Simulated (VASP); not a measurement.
# ScIn3N2 (R-3m) in VASP: single point with PBE

Aim: the single point of ScIn3N2 with PBE.

Everything below comes from runs of VASP 6.6.1. Logs are shortened: lines on timing, memory, paths and dates and some standing lists are left out, and cuts for length are marked.

### 1 The cell of the first run

It takes space group R-3m (No. 166, trigonal). The conventional cell has a = 6.001 Å, b = 6.001 Å, c = 15.688 Å, α = 90.00°, β = 90.00°, γ = 120.00°. Within 4.1 Å of Sc (site symmetry -3m) lie 6 In at 3.14 Å and 8 N at 3.68 to 4.00 Å. Within 3.2 Å of In (site symmetry 2/m) lie 2 N at 2.22 Å and 4 In at 3.00 Å and 2 Sc at 3.14 Å. N (site symmetry 3m) has 3 In at 2.22 Å within 2.9 Å.

The cell was generated, and may not be a known phase.

### 2 Single point, PBE

INCAR

```
PREC = Accurate ; ENCUT = 600
EDIFF = 1E-6 ; ISMEAR = 0
SIGMA = 0.15 ; LREAL = F
LASPH = T ; NELM = 120
ALGO = Normal ; ISIF = 2
LWAVE = F ; LCHARG = F
GGA = PE ; NBANDS = 39
GGA_COMPAT = F
```

KPOINTS

```
Automatic mesh
0
Gamma
  3 3 3
```

POSCAR

```
ScIn3N2
1.0
    3.0003305574      1.7322416569      5.2293730341
   -3.0003305574      1.7322416569      5.2293730341
    0.0000000000     -3.4644833080      5.2293730360
Sc In N
1 3 2
Direct
    0.0000000000      0.0000000000      0.0000000000
    0.0000000000      0.5000000000      0.0000000000
    0.0000000000      0.0000000000      0.5000000000
    0.5000000000      0.0000000000      0.0000000000
    0.2548295310      0.2548295310      0.2548295310
    0.7451704690      0.7451704690      0.7451704690
```

Potentials or basis: VASP PAW PBE potentials, release 64 (Sc_sv, In_d, N).

Run with:

```sh
cat potpaw_PBE.64/Sc_sv/POTCAR potpaw_PBE.64/In_d/POTCAR potpaw_PBE.64/N/POTCAR > POTCAR
mpirun -np 1 vasp_std > vasp.out
```

OUTCAR:

```text
PREC = Accurate
   ENCUT = 600
   EDIFF = 1E-6
   ISMEAR = 0
   LREAL = F
   LASPH = T
   NELM = 120
   ISIF = 2
   GGA = PE

 ion  position               nearest neighbor table
   1  0.000  0.000  0.000-   3 3.14   3 3.14   4 3.14   2 3.14   2 3.14   4 3.14
   2  0.000  0.500  0.000-   5 2.22   6 2.22   3 3.00   3 3.00   4 3.00   4 3.00   1 3.14   1 3.14

   3  0.000  0.000  0.500-   5 2.22   6 2.22   2 3.00   4 3.00   2 3.00   4 3.00   1 3.14   1 3.14

   4  0.500  0.000  0.000-   5 2.22   6 2.22   3 3.00   3 3.00   2 3.00   2 3.00   1 3.14   1 3.14

   5  0.255  0.255  0.255-   2 2.22   4 2.22   3 2.22
   6  0.745  0.745  0.745-   2 2.22   4 2.22   3 2.22

  LATTYP: Found a trigonal (rhomboedric) cell.
 ALAT       =     6.2728770864
 COS(alpha) =     0.5424541187

  Lattice vectors:

 A1 = (   3.0003305574,   1.7322416569,   5.2293730341)
 A2 = (  -3.0003305574,   1.7322416569,   5.2293730341)
 A3 = (   0.0000000000,  -3.4644833080,   5.2293730360)

Analysis of symmetry for initial positions (statically):
=====================================================================
 Subroutine PRICEL returns:
 Original cell was already a primitive cell.

 Routine SETGRP: Setting up the symmetry group for a
 trigonal (rhombohedral) supercell.

 Subroutine GETGRP returns: Found 12 space group operations
 (whereof 12 operations were pure point group operations)
 out of a pool of 12 trial point group operations.

The static configuration has the point symmetry D_3d.

Analysis of symmetry for dynamics (positions and initial velocities):
=====================================================================
 Subroutine PRICEL returns:
 Original cell was already a primitive cell.

 Routine SETGRP: Setting up the symmetry group for a
 trigonal (rhombohedral) supercell.

 Subroutine GETGRP returns: Found 12 space group operations
 (whereof 12 operations were pure point group operations)
 out of a pool of 12 trial point group operations.

The dynamic configuration has the point symmetry D_3d.

 Subroutine INISYM returns: Found 12 space group operations
 (whereof 12 operations are pure point group operations),
 and found     1 'primitive' translations

----------------------------------------------------------------------------------------

                                     Primitive cell

  volume of cell :     163.0716

  direct lattice vectors                    reciprocal lattice vectors
     3.000330557  1.732241657  5.229373034     0.166648304  0.096214443  0.063742504
    -3.000330557  1.732241657  5.229373034    -0.166648304  0.096214443  0.063742504
     0.000000000 -3.464483308  5.229373036     0.000000000 -0.192428887  0.063742504

  length of vectors
     6.272877086  6.272877086  6.272877086     0.202711577  0.202711577  0.202711577

  position of ions in fractional coordinates (direct lattice)
     0.000000000  0.000000000  0.000000000
     0.000000000  0.500000000  0.000000000
     0.000000000  0.000000000  0.500000000
     0.500000000  0.000000000  0.000000000
     0.254829531  0.254829531  0.254829531
     0.745170469  0.745170469  0.745170469

  ion indices of the primitive-cell ions
   primitive index   ion index
                 1           1
                 2           2
                 3           3
                 4           4
                 5           5
                 6           6

----------------------------------------------------------------------------------------

 KPOINTS: Automatic mesh

Automatic generation of k-mesh.
 Grid dimensions read from file:
 generate k-points for:    3    3    3

 Generating k-lattice:

  Cartesian coordinates                     Fractional coordinates (reciprocal lattice)
     0.055549435  0.032071481  0.021247501     0.333333333  0.000000000  0.000000000
    -0.055549435  0.032071481  0.021247501     0.000000000  0.333333333  0.000000000
     0.000000000 -0.064142962  0.021247501     0.000000000  0.000000000  0.333333333

  Length of vectors
     0.067570526  0.067570526  0.067570526

  Shift w.r.t. Gamma in fractional coordinates (k-lattice)
     0.000000000  0.000000000  0.000000000

 Subroutine IBZKPT returns following result:
 ===========================================

 Found      6 irreducible k-points:

 Following reciprocal coordinates:
            Coordinates               Weight
  0.000000  0.000000  0.000000      1.000000
  0.333333 -0.000000 -0.000000      6.000000
  0.333333  0.333333 -0.000000      6.000000
 -0.333333  0.333333  0.000000      6.000000
  0.333333  0.333333  0.333333      2.000000
 -0.333333  0.333333  0.333333      6.000000
   k-points           NKPTS =      6   k-points in BZ     NKDIM =      6   number of bands    NBANDS=     39
   number of dos      NEDOS =    301   number of ions     NIONS =      6
   total plane-waves  NPLWV = 125000
   dimension x,y,z NGX =    50 NGY =   50 NGZ =   50
   dimension x,y,z NGXF=   100 NGYF=  100 NGZF=  100
   ions per type =               1   3   2
   NGX,Y,Z   is equivalent  to a cutoff of  13.25, 13.25, 13.25 a.u.
   NGXF,Y,Z  is equivalent  to a cutoff of  26.50, 26.50, 26.50 a.u.
 SYSTEM =  unknown system
   PREC   = accura    normal or accurate (medium, high low for compatibility)
   ISTART =      0    job   : 0-new  1-cont  2-samecut
   ICHARG =      2    charge: 1-file 2-atom 10-const
   ISPIN  =      1    spin polarized calculation?
   LNONCOLLINEAR =      F non collinear calculations
   LSORBIT =      F    spin-orbit coupling
   LASPH  =      T    aspherical Exc in radial PAW
   ENCUT  =  600.0 eV  44.10 Ry    6.64 a.u.  12.53 12.53 12.53*2*pi/ulx,y,z
   NELM   =    120;   NELMIN=  2; NELMDL= -5     # of ELM steps
   EDIFF  = 0.1E-05   stopping-criterion for ELM
   LREAL  =      F    real-space projection
   EDIFFG = 0.1E-04   stopping-criterion for IOM
   NSW    =      0    number of steps for IOM
   IBRION =     -1    ionic relax: 0-MD 1-quasi-New 2-CG
   NFREE  =      0    steps in history (QN), initial steepest desc. (CG)
   ISIF   =      2    stress and relaxation
   ISYM   =      2    0-nonsym 1-usesym 2-fastsym
   POTIM  = 0.5000    time-step for ionic-motion
   TEBEG  =    0.0;   TEEND  =   0.0 temperature during run
   PSTRESS=    0.0 pullay stress
   NELECT =      60.0000    total number of electrons
   NUPDOWN=      -1.0000    fix difference up-down
   EMIN   =  10.00;   EMAX   =-10.00  energy-range for DOS
   EFERMI =   0.00;   METHOD = LEGACY
   ISMEAR =     0;   SIGMA  =   0.15  broadening in eV -4-tet -1-fermi 0-gaus
   EFERMI_NEDOS =   21; number of points for ismear=-14 and -15
   IALGO  =     38    algorithm
   IMIX   =      4    mixing-type and parameters
     AMIX     =   0.40;   BMIX     =  1.00
     AMIX_MAG =   1.60;   BMIX_MAG =  1.00
  volume/ion in A,a.u.               =      27.18       183.41
  Fermi-wavevector in a.u.,A,eV,Ry     =   1.173093  2.216824 18.723618  1.376147
  Thomas-Fermi vector in A             =   2.309511
   LORBIT       =      0    0 simple, 1 ext, 2 COOP (PROOUT), +10 PAW based schemes
   GGA     = PE    functional components
   LHFCALC =     F    Hartree Fock is set to
   AEXX    =    0.0000 exact exchange contribution
   IVDW    =     0    specifies the selected vdW correction
   LEPSILON=     F    determine dielectric tensor
   LRPA    =     F    only Hartree local field effects (RPA)
 non-spin polarized calculation
 Gauss-broadening in eV      SIGMA  =   0.15
  energy-cutoff  :      600.00
  volume of cell :      163.07
 maximum number of plane-waves:      5449
 NGX is ok and might be reduce to    50

 number of electron      59.9999986 magnetization

 Free energy of the ion-electron system (eV)
  ---------------------------------------------------
  ext. energy  EPLUGINS =         0.00000000
  ---------------------------------------------------
  free energy    TOTEN  =       -23.66897366 eV

  energy without entropy =      -23.60702844  energy(sigma->0) =      -23.63800105

 E-fermi :   3.4435     XC(G=0):  -8.4376

 val. band max:        3.3346635215   @ k =  -0.3333   0.3333   0.3333
 cond. band min:       3.4524181790   @ k =  -0.3333   0.3333   0.3333
 fundamental gap:      0.1177546575
 Fermi energy:         3.4434670716

 k-point     1 :       0.0000    0.0000    0.0000
  band No.  band energies     occupation
      1     -47.0662      2.00000
      2     -25.8147      2.00000
      3     -25.8147      2.00000
      4     -25.4259      2.00000
      5     -12.8222      2.00000
      6     -11.4918      2.00000
[... 31 lines left out ...]
     38       6.3673      0.00000
     39       6.8241      0.00000

 k-point     2 :       0.3333   -0.0000   -0.0000
  band No.  band energies     occupation
      1     -47.0662      2.00000
      2     -25.8150      2.00000
      3     -25.8148      2.00000
      4     -25.4265      2.00000
      5     -12.5743      2.00000
      6     -11.6788      2.00000
[... 31 lines left out ...]
     38       6.2013      0.00000
     39       6.5914      0.00000

 k-point     3 :       0.3333    0.3333   -0.0000
  band No.  band energies     occupation
      1     -47.0662      2.00000
      2     -25.8151      2.00000
      3     -25.8149      2.00000
      4     -25.4271      2.00000
      5     -12.5740      2.00000
      6     -11.6783      2.00000
[... 31 lines left out ...]
     38       6.6058      0.00000
     39       6.6505      0.00000

 k-point     4 :      -0.3333    0.3333    0.0000
  band No.  band energies     occupation
      1     -47.0662      2.00000
      2     -25.8151      2.00000
      3     -25.8149      2.00000
      4     -25.4271      2.00000
      5     -12.1835      2.00000
      6     -12.1834      2.00000
[... 31 lines left out ...]
     38       6.6056      0.00000
     39       7.4185      0.00000

 k-point     5 :       0.3333    0.3333    0.3333
  band No.  band energies     occupation
      1     -47.0662      2.00000
      2     -25.8151      2.00000
      3     -25.8151      2.00000
      4     -25.4278      2.00000
      5     -12.8162      2.00000
      6     -11.4877      2.00000
[... 31 lines left out ...]
     38       5.8930      0.00000
     39       7.5352      0.00000

 k-point     6 :      -0.3333    0.3333    0.3333
  band No.  band energies     occupation
      1     -47.0662      2.00000
      2     -25.8152      2.00000
      3     -25.8151      2.00000
      4     -25.4277      2.00000
      5     -12.5705      2.00000
      6     -11.6814      2.00000
[... 31 lines left out ...]
     38       6.1514      0.00000
     39       8.0521      0.00000

------------------------ aborting loop because EDIFF is reached ----------------------------------------

  FORCE on cell =-STRESS in cart. coord.  units (eV):
  Direction    XX          YY          ZZ          XY          YZ          ZX
  --------------------------------------------------------------------------------------
  -------------------------------------------------------------------------------------
  Total        0.5566227      0.5566227      0.5045104      0.0000000     -0.0000000      0.0000000
  in kB        5.4688121      5.4688121      4.9568096      0.0000000     -0.0000000      0.0000000
  external PRESSURE =       5.2981446 kB  Pullay stress =       0.0000000 kB

 VOLUME and BASIS-vectors are now :
 -----------------------------------------------------------------------------
  energy-cutoff  :      600.00
  volume of cell :      163.07
      direct lattice vectors                 reciprocal lattice vectors
     3.000330557  1.732241657  5.229373034     0.166648304  0.096214443  0.063742504
    -3.000330557  1.732241657  5.229373034    -0.166648304  0.096214443  0.063742504
     0.000000000 -3.464483308  5.229373036     0.000000000 -0.192428887  0.063742504

 POSITION                                       TOTAL-FORCE (eV/Angst)
 -----------------------------------------------------------------------------------
      0.00000      0.00000      0.00000         0.000000     -0.000000     -0.000000
     -1.50017      0.86612      2.61469        -0.000000     -0.000000     -0.000000
      0.00000     -1.73224      2.61469        -0.000000     -0.000000     -0.000000
      1.50017      0.86612      2.61469         0.000000     -0.000000     -0.000000
      0.00000      0.00000      3.99780         0.000000      0.000000      0.069298
      0.00000      0.00000     11.69032         0.000000     -0.000000     -0.069298
 -----------------------------------------------------------------------------------
    total drift:                               -0.000000      0.000000     -0.000000

  FREE ENERGIE OF THE ION-ELECTRON SYSTEM (eV)
  ---------------------------------------------------
  free  energy   TOTEN  =       -23.6689736648 eV

  energy  without entropy=      -23.6070284400  energy(sigma->0) =      -23.63800105
```

It took 92 s on 1 thread of Intel Xeon 8481C, shared host; peak memory 0.36 GiB.

What came out:

| Item | Value |
| --- | --- |
| Free energy | -23.6690 eV |
| Pressure | 0.5 GPa |
| Largest force | 0.069 eV/Å |
| Band gap on the k mesh | zero (bands 30 and 31 overlap by 0.47 eV) |

Forces in eV/Å, atoms in the order of the input:
```
Sc   0.000  0.000  0.000
In   0.000  0.000  0.000
In   0.000  0.000  0.000
In   0.000  0.000  0.000
N    0.000  0.000  0.069
N    0.000  0.000 -0.069
```

Caveat: the k points lie up to 0.42 Å⁻¹ apart; spin-orbit coupling is left out, which moves the levels of the heavy elements.

The gap in the log of VASP goes by the Fermi energy; the results here count the filled bands.